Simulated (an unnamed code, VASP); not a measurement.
Ge4BC3: VASP beside the unnamed code

The input INCAR:

```
SYSTEM = Ge4BC3
PREC = Accurate
ENCUT = 600
EDIFF = 1E-6
ISMEAR = 0
SIGMA = 0.2
LREAL = Auto
LASPH = .True.
NELM = 80
ALGO = Normal
ISIF = 3
LWAVE = .False.
LCHARG = .False.
GGA = PE
IBRION = 2
NSW = 36
EDIFFG = -0.08
```

The input KPOINTS:

```
Automatic mesh
0
Gamma
  3 3 3
  0 0 0
```

File POSCAR:

```
Ge4BC3
1.0
    6.8700000000      0.0000000000      0.0000000000
    0.0000000000      5.9700000000      0.0000000000
    0.0000000000      0.0000000000      5.7100000000
Ge B C
8 2 6
Direct
    0.7500000000      0.3300000000      0.3750000000
    0.2500000000      0.3300000000      0.3750000000
    0.5000000000      0.1700000000      0.8750000000
    0.0000000000      0.1700000000      0.8750000000
    0.0000000000      0.8300000000      0.3750000000
    0.5000000000      0.8300000000      0.3750000000
    0.2500000000      0.6700000000      0.8750000000
    0.7500000000      0.6700000000      0.8750000000
    0.5000000000      0.1700000000      0.5000000000
    0.0000000000      0.8300000000      0.0000000000
    0.5000000000      0.8500000000      0.0000000000
    0.7500000000      0.3300000000      0.0000000000
    0.2500000000      0.3300000000      0.0000000000
    0.0000000000      0.1500000000      0.5000000000
    0.7500000000      0.6700000000      0.5000000000
    0.2500000000      0.6700000000      0.5000000000
```

Input for the unnamed code:

```yaml
crystal:
  lattice:
    - [6.87, 0.0, 0.0]
    - [0.0, 5.97, 0.0]
    - [0.0, 0.0, 5.71]
  atoms:
    - { symbol: Ge, position: [0.75, 0.33, 0.375] }
    - { symbol: Ge, position: [0.25, 0.33, 0.375] }
    - { symbol: Ge, position: [0.5, 0.17, 0.875] }
    - { symbol: Ge, position: [0.0, 0.17, 0.875] }
    - { symbol: Ge, position: [0.0, 0.83, 0.375] }
    - { symbol: Ge, position: [0.5, 0.83, 0.375] }
    - { symbol: Ge, position: [0.25, 0.67, 0.875] }
    - { symbol: Ge, position: [0.75, 0.67, 0.875] }
    - { symbol: B, position: [0.5, 0.17, 0.5] }
    - { symbol: B, position: [0.0, 0.83, 0.0] }
    - { symbol: C, position: [0.5, 0.85, 0.0] }
    - { symbol: C, position: [0.75, 0.33, 0.0] }
    - { symbol: C, position: [0.25, 0.33, 0.0] }
    - { symbol: C, position: [0.0, 0.15, 0.5] }
    - { symbol: C, position: [0.75, 0.67, 0.5] }
    - { symbol: C, position: [0.25, 0.67, 0.5] }
basis:
  ecutwfc: 420
kpoints:
  mp_grid: { grid: [3, 3, 3] }
hamiltonian:
  xc: pbe
scf:
  occupations: { method: gaussian, width: 0.2 }
  lower_state_search: "off"
output:
  forces: true
  stress: true
  eigenvalues: true
relax:
  adjacent_minimum: "off"
  f_tol: 0.08
  max_steps: 16
  cell: { stress_tol: 0.8 }
```

Alike in both runs: task relaxation of cell and atoms; functional PBE; k mesh 3 × 3 × 3; occupations gaussian, width 0.2 eV; no spin polarisation.

```csv
,VASP,unnamed code
version,VASP 6.6.1,unnamed code
potentials or method,"VASP PAW PBE potentials, release 64 (Ge_d, B, C)","scalar-relativistic, plane waves, PAW"
plane-wave cutoff (eV),600,420
valence electrons in the cell,142,142
```

```tsv
	VASP	unnamed code	unnamed code less VASP
gap on the k mesh at the Fermi level, each at its own relaxed structure (eV)	none	none	-
relaxed volume (Å³/atom)	12.73	12.76	+0.031
relaxed length of the cell vector where the two differ most in proportion (Å)	5.460	5.467	+0.0073
```

A gap of «none» marks a metal or a gap that the smearing closes.

The k mesh is coarse, so the values compare programs but aren't converged.

How long it took:

- unnamed code: 117 s of wall time on 1 thread of an AMD EPYC 7R43 (Zen 3), started by `dft run input.yaml --threads 1 --pin off --max-ram 2560MiB --backend cpu --events-out ev --progress --plain --runs-dir out`.

Each run was timed once on a host shared with other jobs, which can slow it. The unnamed code's time covers its whole relaxation, of 5 steps. The unnamed code was a development build. These times show the scale of the cost.
